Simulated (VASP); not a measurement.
The system is In3Sb2As.

```
As Sb In
1.0
     4.59278    0.00000    0.00000
    -2.29639    3.97746    0.00000
     0.00000    0.00000   11.23678
As Sb In
1 2 3
Direct
  0.00000 0.00000 0.00103
  0.33333 0.66667 0.32686
  0.66667 0.33333 0.67176
  0.33333 0.66667 0.07057
  0.66667 0.33333 0.41723
  0.00000 0.00000 0.76255
```

- Program: VASP 6.6.1
- Task: relaxation of cell and atoms
- Functional: r2SCAN
- Potentials or basis: VASP PAW PBE potentials, release 64 (As, Sb, In_d)
- Cutoff: 600 eV
- k mesh: 6 × 6 × 2
- Occupations: fermi-dirac, width 0.02 eV
- Spin: no spin polarisation

At the start: pressure -1.6 GPa; volume 34.21 Å³/atom.

Q: How do energy, volume and symmetry change on relaxing?

A: Over 8 steps the energy falls by 6.2 meV/atom and the volume is 33.00 Å³/atom (-3.5 %); space group P3m1 (No. 156, to 0.1 Å) before and after.

The path:
```
step  energy change (eV)  largest force (eV/Å)  pressure (GPa)  volume (Å³)
   1              0.0000                0.0695           -1.58       205.27
   2             -0.0322                0.0474            0.63       195.40
   3             -0.0374                0.0275            0.11       197.97
   4             -0.0373                0.0112           -0.11       198.42
   5             -0.0374                0.0121           -0.05       198.20
   6             -0.0374                0.0079           -0.05       198.18
   7             -0.0374                0.0072           -0.04       198.17
   8             -0.0374                0.0031           -0.01       198.03
```

Final structure:
```
As Sb In
1.0
     4.53750    0.00000    0.00000
    -2.26875    3.92959    0.00000
     0.00000    0.00000   11.10612
As Sb In
1 2 3
Cartesian
  0.0000 0.0000 0.0098
  0.0000 2.6197 3.6295
  2.2687 1.3099 7.4615
  0.0000 2.6197 0.7854
  2.2687 1.3099 4.6341
  0.0000 0.0000 8.4684
```

Caveat: the PAW data sets were made with another functional, which shifts forces and pressure a little.

The r2SCAN cell relaxation behind this (6 atoms in its input) needed 23 min of wall time on one MPI rank of Intel Xeon 6975P-C (Granite Rapids). Command: `mpirun -np 1 vasp_std > vasp.out`. The host was shared with other jobs, which can slow a run.
